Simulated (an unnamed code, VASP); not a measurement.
# Mg2Ga8Fe: VASP beside the unnamed code

The input POSCAR:

```
Mg2Ga8Fe
1.0
    4.0484760000      0.0000000000      0.0000000000
    0.0000000000      4.0484760000      0.0000000000
    0.0000000000      0.0000000000     10.6017780000
Fe Ga Mg
1 8 2
Direct
    0.0000000000      0.0000000000      0.0000000000
    0.0000000000      0.5000000000      0.1085000000
    0.5000000000      0.0000000000      0.1085000000
    0.0000000000      0.5000000000      0.8915000000
    0.5000000000      0.0000000000      0.8915000000
    0.5000000000      0.5000000000      0.2830000000
    0.5000000000      0.5000000000      0.7170000000
    0.0000000000      0.5000000000      0.5000000000
    0.5000000000      0.0000000000      0.5000000000
    0.0000000000      0.0000000000      0.3150000000
    0.0000000000      0.0000000000      0.6850000000
```

INCAR.step1

```
PREC = Accurate
ENCUT = 520
ISMEAR = -1
SIGMA = 0.1
LREAL = False
LASPH = True
NELM = 80
NBANDS = 69
GGA = PE
ALGO = Normal
EDIFF = 1E-4
LWAVE = True
LCHARG = False
KPAR = 2
```

INCAR.step2

```
PREC = Accurate
ENCUT = 520
EDIFF = 1E-7
ISMEAR = -1
SIGMA = 0.1
LREAL = False
LASPH = True
NELM = 80
ALGO = Normal
ISIF = 2
LWAVE = False
LCHARG = False
METAGGA = R2SCAN
LMIXTAU = True
NBANDS = 69
ISTART = 1
KPAR = 2
```

KPOINTS

```
regular mesh
0
Gamma
  8 8 4
```

Input for the unnamed code:

```yaml
crystal:
  lattice:
    - [4.048476, 0.0, 0.0]
    - [0.0, 4.048476, 0.0]
    - [0.0, 0.0, 10.601778]
  atoms:
    - { symbol: Fe, position: [0.0, 0.0, 0.0] }
    - { symbol: Ga, position: [0.0, 0.5, 0.1085] }
    - { symbol: Ga, position: [0.5, 0.0, 0.1085] }
    - { symbol: Ga, position: [0.0, 0.5, 0.8915] }
    - { symbol: Ga, position: [0.5, 0.0, 0.8915] }
    - { symbol: Ga, position: [0.5, 0.5, 0.283] }
    - { symbol: Ga, position: [0.5, 0.5, 0.717] }
    - { symbol: Mg, position: [0.0, 0.0, 0.315] }
    - { symbol: Mg, position: [0.0, 0.0, 0.685] }
    - { symbol: Ga, position: [0.0, 0.5, 0.5] }
    - { symbol: Ga, position: [0.5, 0.0, 0.5] }
  symmetry: { tolerance: 0.0003 }
kpoints:
  mp_grid: { grid: [8, 8, 4], shift: [0, 0, 0] }
  band_path:
    path:
      - [0.0, 0.0, 0.0]
      - [0.0, 0.5, 0.0]
      - [0.5, 0.5, 0.0]
      - [0.0, 0.0, 0.0]
      - [0.0, 0.0, 0.5]
      - [0.0, 0.5, 0.5]
      - [0.5, 0.5, 0.5]
      - [0.0, 0.0, 0.5]
      - [0.0, 0.5, 0.0]
      - [0.0, 0.5, 0.5]
      - [0.5, 0.5, 0.0]
    npoints: 7
magnetization:
  spin_polarized: false
scf:
  occupations: { method: fermi_dirac }
  lower_state_search: "off"
  max_iter: 200
hamiltonian:
  pseudopotentials: { kind: paw }
  xc: r2scan
basis:
  ecutwfc: 500
  fft_grid_basis: typed
output:
  forces: true
  stress: true
  eigenvalues: true
  populations: true
  elf: true
  write_potential: true
  volumetric_format: npy
  dos:
    e_range: [-12, 8]
    de: 0.05
    projected: { site_lists: { Fe: [Fe], Ga: [Ga], Mg: [Mg] } }
checkpoint:
  read: saved_state
```

Alike in both runs: task single point; functional r2SCAN; k mesh 8 × 8 × 4; no spin polarisation.

|  | VASP | unnamed code |
| --- | --- | --- |
| version | VASP 6.6.1 | unnamed code |
| potentials or method | VASP PAW PBE potentials, release 64 (Fe, Ga_d, Mg) | PAW plane waves |
| plane-wave cutoff (eV) | 520 | 500 |
| occupations | fermi-dirac, width 0.1 eV | fermi-dirac |
| valence electrons in the cell | 116 | 140 |

```tsv
	VASP	unnamed code	unnamed code less VASP
pressure (GPa)	8.7	8.7	+0.05
rms of the force components (eV/Å)	0.807	0.801	-0.0054
```

VASP's potentials were made for PBE, not for r2SCAN. VASP's potentials hold 116 valence electrons a cell and the unnamed code's 140, so a difference there can come from the potentials and not from the codes.

Cost of the runs:

|  | VASP | unnamed code |
| --- | --- | --- |
| wall time | not given | 82 s |
| run on | 2 cores (one MPI rank each) | 1 thread |
| processor | Intel Xeon Platinum 8488C (Sapphire Rapids) | Intel Xeon 6975P-C (Granite Rapids) |
| launch command | `mpirun -np 2 vasp_std > vasp.out` | `dft run input.yaml --threads 1 --pin off --max-ram 2560MiB --backend cpu --events-out ev --progress --plain --runs-dir out` |

Each time is that of a single run on a shared host, so it is rough. A time includes anything else that the run computed. The unnamed code was a development build. These times show the scale of the cost.
